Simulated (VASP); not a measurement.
Wanted: the native input for a VASP 6.6.1 run.

```
Task                   : single point
Functional             : PBEsol
Potentials or basis    : VASP PAW PBE potentials, release 64 (Ga_d, As)
Cutoff                 : 500 eV
k mesh                 : 6 × 6 × 6
Occupations            : gaussian, width 0.01 eV
Spin                   : no spin polarisation
Dipole correction      : no
Further INCAR settings : ALGO = Normal; EDIFF = 1e-06; NBANDS = 16
```

The structure of GaAs lies in POSCAR:

```
GaAs
1.0
    0.0444198923      2.8638987296      2.8638987296
    2.8638987296      0.0444198923      2.8638987296
    2.8638987296      2.8638987296      0.0444198923
Ga As
1 1
Direct
    0.0009930146      0.0009930146      0.0009930146
    0.2490069854      0.2490069854      0.2490069854
```

One way to write it, as run:

INCAR

```
PREC = Accurate
ENCUT = 500
EDIFF = 1E-6
ISMEAR = 0
SIGMA = 0.01
LREAL = False
LASPH = True
NELM = 120
ALGO = Normal
ISIF = 2
LWAVE = False
LCHARG = False
GGA = PS
NBANDS = 16
GGA_COMPAT = False
```

KPOINTS

```
Automatic mesh
0
Gamma
  6 6 6
```

Potentials or basis: VASP PAW PBE potentials, release 64 (Ga_d, As).

Command:

```console
$ cat potpaw_PBE.64/Ga_d/POTCAR potpaw_PBE.64/As/POTCAR > POTCAR
$ mpirun -np 1 vasp_std > vasp.out
```

Results of the run:

```json
{
 "Pressure": "-0.7 GPa",
 "Largest force": "0.005 eV/Å",
 "Band gap on the k mesh": "0.27 eV"
}
```

Caveat: semilocal functionals underestimate gaps, and a narrow one can read as zero; the PAW data sets were made with another functional, which shifts forces and pressure a little.

Wall time 48 s on 1 thread of Intel Xeon 8259CL (shared host), peak memory 0.15 GiB.
